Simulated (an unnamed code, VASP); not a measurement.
# SnIrS3: VASP beside the unnamed code

```
CELL_PARAMETERS angstrom
4.91576 0.00000 0.00000
0.00000 4.91576 0.00000
0.00000 0.00000 4.91576
ATOMIC_POSITIONS crystal
Sn 0.50000 0.50000 0.50000
Ir 0.00000 0.00000 0.00000
S 0.00000 0.50000 0.50000
S 0.50000 0.00000 0.50000
S 0.50000 0.50000 0.00000
```

Alike in both runs: functional PBE; k mesh 8 × 8 × 8; occupations gaussian, width 0.1 eV; collinear spin.

The unnamed code relaxed the structure, and its values are those at the end. VASP's run is a single point on that final structure, the one shown.

```csv
,VASP,unnamed code
version,VASP 6.6.1,unnamed code
potentials or method,"VASP PAW PBE potentials, release 64 (Sn_d, Ir, S)","scalar-relativistic, plane waves, PAW"
plane-wave cutoff (eV),520,420
valence electrons in the cell,41,49
```

The unnamed code gave:

- gap on the k mesh at the Fermi level (eV): none
- pressure (GPa): 0.0
- net moment per atom (μB): 0.66
- size of the moment on the site where the two differ most (μB): 2.19

Question: Which values does VASP return?

Answer: gap on the k mesh at the Fermi level (eV): none; pressure (GPa): 0.0; net moment per atom (μB): 0.66; size of the moment on the site where the two differ most (μB): 2.13.

Site moments also hang on the region over which each program counts them. A gap of «none» marks a metal or a gap that the smearing closes. The functional is the same, so the differences come from potentials, cutoffs and numerics. VASP's potentials hold 41 valence electrons a cell and the unnamed code's 49, so a difference there can come from the potentials and not from the codes.

Neither program's run includes spin-orbit coupling.

How long it took:

|  | VASP | unnamed code |
| --- | --- | --- |
| wall time | not given | 50 s |
| run on | 1 core | 1 thread |
| processor | Intel Xeon Platinum 8259CL (Skylake/Cascade Lake) | Arm Neoverse V1 |
| launch command | `mpirun -np 1 vasp_std > vasp.out` | `dft run input.yaml --threads 1 --pin off --max-ram 2560MiB --backend cpu --events-out ev --progress --plain --runs-dir out` |

Each run was timed once on a shared host, so it is rough. The unnamed code's time covers its whole relaxation, of 2 steps. The unnamed code was a development build.
